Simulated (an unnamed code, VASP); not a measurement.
AlNi2: VASP beside the unnamed code

File INCAR:

```
SYSTEM = AlNi2
PREC     = Accurate       ! precision mode
ENCUT    = 520            ! plane-wave cutoff, eV
EDIFF    = 1E-6           ! SCF threshold, eV
ISMEAR   = 0              ! smearing method
SIGMA    = 0.1            ! smearing width, eV
LREAL    = .False.        ! projectors in reciprocal space
LASPH    = .True.         ! aspherical terms in the spheres
NELM     = 150            ! most SCF steps
ALGO     = Normal         ! electronic algorithm
ISIF     = 2              ! what is computed and relaxed
LWAVE    = .False.        ! write WAVECAR
LCHARG   = .False.        ! write CHGCAR
ISPIN    = 2              ! spin polarisation
MAGMOM   = 0 0 -2 2 2 -2  ! initial moments
LORBIT   = 11             ! projections on sites
LMAXMIX  = 4              ! l up to which the mixer works
GGA      = PE             ! functional
NBANDS   = 36             ! bands
```

File KPOINTS:

```
Automatic mesh
0
Gamma
  6 6 2
  0 0 0
```

POSCAR

```
AlNi2
1.0
    2.5620746700      0.0000000000      0.0000000000
   -1.2810373400      2.2188217500      0.0000000000
    0.0000000000      0.0000000000     12.5655415200
Al Ni
2 4
Direct
    0.6666666700      0.3333333300      0.3333333300
    0.6666666700      0.3333333300      0.6666666700
    0.3333333300      0.6666666700      0.8333333300
    0.3333333300      0.6666666700      0.1666666700
    0.3333333300      0.6666666700      0.5000000000
    0.6666666700      0.3333333300      0.0000000000
```

Input for the unnamed code:

```yaml
crystal:
  lattice:
    - [2.56207467, 0.0, 0.0]
    - [-1.28103734, 2.21882175, 0.0]
    - [0.0, 0.0, 12.56554152]
  atoms:
    - { symbol: Al, position: [0.66666667, 0.33333333, 0.33333333] }
    - { symbol: Al, position: [0.66666667, 0.33333333, 0.66666667] }
    - { symbol: Ni, position: [0.33333333, 0.66666667, 0.83333333], spin: -2.0 }
    - { symbol: Ni, position: [0.33333333, 0.66666667, 0.16666667], spin: 2.0 }
    - { symbol: Ni, position: [0.33333333, 0.66666667, 0.5], spin: 2.0 }
    - { symbol: Ni, position: [0.66666667, 0.33333333, 0.0], spin: -2.0 }
basis:
  ecutwfc: 420
kpoints:
  mp_grid: { grid: [6, 6, 2] }
hamiltonian:
  xc: pbe
scf:
  occupations: { method: gaussian, width: 0.1 }
  lower_state_search: "off"
output:
  forces: true
  stress: true
  eigenvalues: true
  populations: true
magnetization:
  spin_polarized: true
```

Alike in both runs: task single point; functional PBE; k mesh 6 × 6 × 2; occupations gaussian, width 0.1 eV; collinear spin.

|  | VASP | unnamed code |
| --- | --- | --- |
| version | VASP 6.6.1 | unnamed code |
| potentials or method | VASP PAW PBE potentials, release 64 (Al, Ni), cutoff 520 eV | scalar-relativistic, plane waves, PAW |
| valence electrons in the cell | 46 | 78 |

```tsv
	VASP	unnamed code	unnamed code less VASP
gap on the k mesh at the Fermi level (eV)	none	none	-
pressure (GPa)	0.9	0.8	-0.08
traceless stress, the component that is largest in VASP (GPa)	-15.58	-15.66	-0.073
rms of the force components (eV/Å)	0.082	0.084	+0.0020
net moment per atom (μB)	0.18	0.18	+0.005
size of the moment on the site where the two differ most (μB)	0.51	0.53	+0.023
```

Site moments also hang on the region over which each program counts them. Atom by atom the forces differ by 0.003 eV/Å (rms over components). A gap of «none» marks a metal or a gap that the smearing closes. VASP's potentials hold 46 valence electrons a cell and the unnamed code's 78, so a difference there can come from the potentials and not from the codes. The unnamed code's warnings: seeded moment not kept.

The k mesh is coarse, so the values compare programs but aren't converged.

Cost of the runs:

- unnamed code: 32 s of wall time on 1 thread of an Arm Neoverse V1, started by `dft run input.yaml --threads 1 --pin off --max-ram 2560MiB --backend cpu --events-out ev --progress --plain --runs-dir out`.

Each run was timed once on a host shared with other jobs, which can slow it. A time includes anything else that the run computed. The unnamed code was a development build.
